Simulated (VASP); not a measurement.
A run of VASP 6.6.1 is set up as follows.

Contents of INCAR:

```
SYSTEM = GaSb
ALGO = Normal
EDIFF = 1E-7
EFERMI = MIDGAP
ENCUT = 460
GGA = PE
GGA_COMPAT = .False.
ISIF = 2
ISMEAR = 0
ISYM = 0
LASPH = .True.
LCHARG = .False.
LREAL = .False.
LWAVE = .False.
NELM = 120
NSIM = 4
PREC = Accurate
SIGMA = 0.03
```

Contents of KPOINTS:

```
k-points
0
Gamma
  1 1 1
```

POSCAR

```
GaSb
1.0
   -4.6677030000      8.0250090000      8.6799390000
    4.6677030000     -8.0250090000      8.6799390000
    3.1118020000      5.3500060000     -5.7866260000
Sb Ga
18 18
Direct
    0.1651010000      0.1680400000     -0.0028910000
    0.1721600000      0.1708360000      0.5063880000
    0.1640320000      0.4961460000     -0.0070470000
    0.1681970000      0.5053220000      0.5044040000
    0.1683390000      0.8318910000      0.0029890000
    0.1670810000      0.8330140000      0.5005980000
    0.5006220000      0.1634880000      0.0013560000
    0.5001290000      0.1707480000      0.5088790000
    0.5032070000      0.5055190000      0.0017890000
    0.4948520000      0.5016890000      0.5037340000
    0.4970560000      0.8359040000      0.0016200000
    0.5011850000      0.8347020000      0.5048170000
    0.8293740000      0.1639800000     -0.0067700000
    0.8353650000      0.1728600000      0.5063820000
    0.8311700000      0.4996880000     -0.0044260000
    0.8339380000      0.5006610000      0.5059830000
    0.8342470000      0.8370100000     -0.0006410000
    0.8320770000      0.8344910000      0.5037470000
    0.0036660000      0.0013720000      0.0038470000
   -0.0027010000      0.0007900000      0.5002870000
   -0.0031040000      0.3308130000     -0.0058830000
   -0.0013290000      0.3284040000      0.4961290000
    0.0018870000      0.6661530000      0.0049480000
    0.0006560000      0.6678560000      0.4978730000
    0.3348070000     -0.0021850000      0.0003030000
    0.3325050000     -0.0023460000      0.4937720000
    0.3385920000      0.3360450000      0.0055080000
    0.3283750000      0.3273510000      0.4908330000
    0.3331020000      0.6726890000      0.0052360000
    0.3322740000      0.6706240000      0.5048510000
    0.6660640000      0.0059900000      0.0050040000
    0.6681680000      0.0009420000      0.5062230000
    0.6669900000      0.3397040000      0.0101340000
    0.6607840000      0.3281190000      0.4889300000
    0.6612360000      0.6627780000     -0.0078230000
    0.6629880000      0.6656870000      0.4994800000
```

Potentials or basis: VASP PAW PBE potentials, release 64 (Sb, Ga_d).

Launch:

```console
$ cat potpaw_PBE.64/Sb/POTCAR potpaw_PBE.64/Ga_d/POTCAR > POTCAR
$ mpirun -np 8 vasp_std > vasp.out
```

Q: Estimate the largest force.

A: 0.480 eV/Å.

Q: What does it give for the pressure?

A: 0.9 GPa.

Stress tensor (GPa, compression positive):
```
 0.73 -0.96  0.23
-0.96 -4.86 -0.77
 0.23 -0.77  6.83
```

Caveat: the k points lie up to 0.77 Å⁻¹ apart; the cell differs from its parent crystal (atoms moved at random); spin-orbit coupling is left out, which moves the levels of the heavy elements.

The PBE single point behind this (36 atoms in its input) needed 2.2 min of wall time on 8 MPI ranks of Intel Xeon Platinum 8259CL (Skylake/Cascade Lake). The host was shared, so the time is rough.
